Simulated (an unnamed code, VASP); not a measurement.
# ScAl3As4 in VASP and in the unnamed code

Contents of INCAR:

```
PREC     = Accurate       # precision mode
ENCUT    = 500            # plane-wave cutoff, eV
EDIFF    = 1E-7           # SCF threshold, eV
ISMEAR   = 0              # smearing method
SIGMA    = 0.2            # smearing width, eV
LREAL    = False          # projectors in reciprocal space
LASPH    = True           # aspherical terms in the spheres
NELM     = 120            # most SCF steps
ALGO     = Normal         # electronic algorithm
ISIF     = 3              # what is computed and relaxed
LWAVE    = False          # write WAVECAR
LCHARG   = False          # write CHGCAR
GGA      = PE             # functional
IBRION   = 2              # ionic algorithm
NSW      = 36             # ionic steps
EDIFFG   = -0.08          # ionic threshold
GGA_COMPAT= False        
NELMIN   = 4
```

File KPOINTS:

```
Automatic mesh
0
Gamma
  3 3 3
```

File POSCAR:

```
ScAl3As4
1.0
    5.5134521200      0.0000000000      0.0000000000
    0.0000000000      5.5134521200      0.0000000000
    0.0000000000      0.0000000000      5.5134521200
Sc Al As
1 3 4
Direct
    0.5000000000      0.5000000000      0.5000000000
    0.0000000000      0.5000000000      0.5000000000
    0.5000000000      0.0000000000      0.5000000000
    0.5000000000      0.5000000000      0.0000000000
    0.2554000000      0.2554000000      0.2554000000
    0.2554000000      0.7446000000      0.7446000000
    0.7446000000      0.7446000000      0.2554000000
    0.7446000000      0.2554000000      0.7446000000
```

Input for the unnamed code:

```yaml
crystal:
  lattice:
    - [5.51345212, 0.0, 0.0]
    - [0.0, 5.51345212, 0.0]
    - [0.0, 0.0, 5.51345212]
  atoms:
    - { symbol: Sc, position: [0.5, 0.5, 0.5] }
    - { symbol: Al, position: [0.0, 0.5, 0.5] }
    - { symbol: Al, position: [0.5, 0.0, 0.5] }
    - { symbol: Al, position: [0.5, 0.5, 0.0] }
    - { symbol: As, position: [0.2554, 0.2554, 0.2554] }
    - { symbol: As, position: [0.2554, 0.7446, 0.7446] }
    - { symbol: As, position: [0.7446, 0.7446, 0.2554] }
    - { symbol: As, position: [0.7446, 0.2554, 0.7446] }
basis:
  ecutwfc: 420
kpoints:
  mp_grid: { grid: [3, 3, 3] }
hamiltonian:
  xc: pbe
scf:
  occupations: { method: gaussian, width: 0.2 }
  lower_state_search: "off"
output:
  forces: true
  stress: true
  eigenvalues: true
relax:
  adjacent_minimum: "off"
  f_tol: 0.08
  max_steps: 16
  cell: { stress_tol: 0.8 }
```

Change from the starting cell: species swapped into the VCu3Se4 type (P-43m, No. 215).

Alike in both runs: task relaxation of cell and atoms; functional PBE; k mesh 3 × 3 × 3; occupations gaussian, width 0.2 eV; no spin polarisation.

|  | VASP | unnamed code |
| --- | --- | --- |
| version | VASP 6.6.1 | unnamed code |
| potentials or method | VASP PAW PBE potentials, release 64 (Sc_sv, Al, As) | scalar-relativistic, plane waves, PAW |
| plane-wave cutoff (eV) | 500 | 420 |
| valence electrons in the cell | 40 | 80 |

|  | VASP | unnamed code | unnamed code less VASP |
| --- | --- | --- | --- |
| gap on the k mesh at the Fermi level, each at its own relaxed structure (eV) | 1.51 | 1.49 | -0.020 |
| relaxed volume (Å³/atom) | 25.08 | 24.95 | -0.135 |
| relaxed length of the cell vector where the two differ most in proportion (Å) | 5.855 | 5.844 | -0.0105 |

VASP's potentials hold 40 valence electrons a cell and the unnamed code's 80, so a difference there can come from the potentials and not from the codes.

Noted on VASP's run: the volume moved by over 15 %.

Time and hardware:

- unnamed code: 36 s of wall time on 1 thread of an Arm Neoverse N1, started by `dft run input.yaml --threads 1 --pin off --max-ram 2560MiB --backend cpu --events-out ev --progress --plain --runs-dir out`.

Each time is that of a single run on a host shared with other jobs, which can slow it. The unnamed code's time covers its whole relaxation, of 5 steps. The unnamed code was a development build.
